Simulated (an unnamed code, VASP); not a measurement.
One calculation of Mg5H2O6, two programs

```
Mg H O
1.0
     3.00673    0.00000    0.00000
    -1.50336    2.60390    0.00000
     0.00000    0.00000   14.53817
Mg H O
5 2 6
Direct
  0.66667 0.33333 0.16690
  0.33333 0.66667 0.83310
  0.33333 0.66667 0.33390
  0.66667 0.33333 0.66610
  0.00000 0.00000 0.50000
  0.33333 0.66667 0.02770
  0.66667 0.33333 0.97230
  0.33333 0.66667 0.58310
  0.66667 0.33333 0.41690
  0.00000 0.00000 0.74940
  0.66667 0.33333 0.90627
  0.33333 0.66667 0.09373
  0.00000 0.00000 0.25060
```

Alike in both runs: task electric field gradients; functional r2SCAN; k mesh 8 × 8 × 2; occupations fermi-dirac, width 0.02 eV; no spin polarisation.

|  | VASP | unnamed code |
| --- | --- | --- |
| version | VASP 6.6.1 | unnamed code |
| potentials or method | VASP PAW PBE potentials, release 64 (Mg, H, O) | plane-wave PAW, scalar-relativistic |
| plane-wave cutoff (eV) | 520 | 500 |
| valence electrons in the cell | 48 | 88 |

```tsv
	VASP	unnamed code	unnamed code less VASP
gap on the k mesh at the Fermi level (eV)	4.96	5.01	+0.053
pressure (GPa)	-0.7	0.2	+0.90
traceless stress, the component that is largest in VASP (GPa)	0.18	-0.22	-0.403
rms of the force components (eV/Å)	0.021	0.051	+0.0293
size of Vzz on the site where it differs most (V/Å²)	140.4	143.1	+2.63
```

VASP's potentials were made for PBE, not for r2SCAN. Atom by atom the forces differ by 0.061 eV/Å (rms over components). VASP's potentials hold 48 valence electrons a cell and the unnamed code's 88, so a difference there can come from the potentials and not from the codes.

Run times:

- unnamed code: 21 s of wall time on 1 thread of an Intel Xeon Platinum 8488C (Sapphire Rapids), started by `dft run input.yaml --threads 1 --pin off --max-ram 2560MiB --backend cpu --events-out ev --progress --plain --runs-dir out`.

Each run was timed once on a host shared with other jobs, which can slow it. A time includes anything else that the run computed. The unnamed code was a development build.
